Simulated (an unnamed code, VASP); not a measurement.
## One calculation of Sb2Se3, two programs

Contents of POSCAR:

```
Sb2Se3
1.0
    2.0131844321      1.1623125738      9.6638242303
   -2.0131844321      1.1623125738      9.6638242303
    0.0000000000     -2.3246251476      9.6638242303
Sb Se
2 3
Direct
    0.3980138049      0.3980138049      0.3980138049
    0.6019861951      0.6019861951      0.6019861951
    0.2152848338      0.2152848338      0.2152848338
    0.7847151662      0.7847151662      0.7847151662
    0.0000000000      0.0000000000      0.0000000000
```

The input INCAR.step1:

```
SYSTEM = Sb2Se3
PREC = Accurate
ENCUT = 520
ISMEAR = -1
SIGMA = 0.02
LREAL = .False.
LASPH = .True.
NELM = 100
NBANDS = 22
GGA = PE
ALGO = Normal
EDIFF = 1E-4
LWAVE = .True.
LCHARG = .False.
```

The input INCAR.step2:

```
SYSTEM = Sb2Se3
PREC = Accurate
ENCUT = 520
EDIFF = 1E-6
ISMEAR = -1
SIGMA = 0.02
LREAL = .False.
LASPH = .True.
NELM = 100
ALGO = Normal
ISIF = 2
LWAVE = .False.
LCHARG = .False.
METAGGA = R2SCAN
LMIXTAU = .True.
NBANDS = 22
ISTART = 1
```

The input KPOINTS:

```
Automatic mesh
0
Gamma
  8 8 8
  0 0 0
```

Input for the unnamed code:

```yaml
crystal:
  lattice:
    - [2.0131844321, 1.1623125738, 9.6638242303]
    - [-2.0131844321, 1.1623125738, 9.6638242303]
    - [0.0, -2.3246251476, 9.6638242303]
  atoms:
    - { symbol: Sb, position: [0.3980138049, 0.3980138049, 0.3980138049] }
    - { symbol: Sb, position: [0.6019861951, 0.6019861951, 0.6019861951] }
    - { symbol: Se, position: [0.2152848338, 0.2152848338, 0.2152848338] }
    - { symbol: Se, position: [0.7847151662, 0.7847151662, 0.7847151662] }
    - { symbol: Se, position: [0.0, 0.0, 0.0] }
kpoints:
  mp_grid: { grid: [8, 8, 8] }
  band_path:
    path:
      - [0.0, 0.0, 0.0]
      - [0.5, 0.5, 0.5]
      - [0.8236893474, 0.1763106526, 0.5]
      - [0.5, -0.1763106526, 0.1763106526]
      - [0.5, 0.0, 0.0]
      - [0.3381553263, -0.3381553263, 0.0]
      - [0.6618446737, 0.0, 0.3381553263]
      - [0.5, 0.0, 0.5]
    npoints: 1
hamiltonian:
  xc: r2scan
scf:
  occupations: { method: fermi_dirac, width: 0.02 }
  n_extra_bands: 5
output:
  forces: true
  stress: true
  eigenvalues: true
  write_density: true
  write_potential: true
  elf: true
  volumetric_format: npy
```

Alike in both runs: task single point; functional r2SCAN; k mesh 8 × 8 × 8; occupations fermi-dirac, width 0.02 eV; no spin polarisation.

```csv
,VASP,unnamed code
version,VASP 6.6.1,unnamed code
potentials or method,"VASP PAW PBE potentials, release 64 (Sb, Se)","plane waves, PAW"
plane-wave cutoff (eV),520,500
valence electrons in the cell,28,78
```

VASP gave:

| Item | Value |
| --- | --- |
| pressure (GPa) | 0.9 |
| rms of the force components (eV/Å) | 0.007 |

Estimate the unnamed code's values.

pressure (GPa): 1.0; rms of the force components (eV/Å): 0.017.

VASP's potentials were made for PBE, not for r2SCAN. Atom by atom the forces differ by 0.012 eV/Å (rms over components). VASP's potentials hold 28 valence electrons a cell and the unnamed code's 78, so a difference there can come from the potentials and not from the codes.

Neither program's run includes spin-orbit coupling.

Run times:

- unnamed code: 22 s of wall time on 2 threads of an AMD EPYC 7R13 (Zen 3), started by `dft run input.yaml --threads 2 --pin off --max-ram 20275MiB --backend cpu --events-out ev --progress --plain --runs-dir out`.

Each run was timed once on a host shared with other jobs, which can slow it. A run may also have computed things that aren't shown. The unnamed code was a development build.
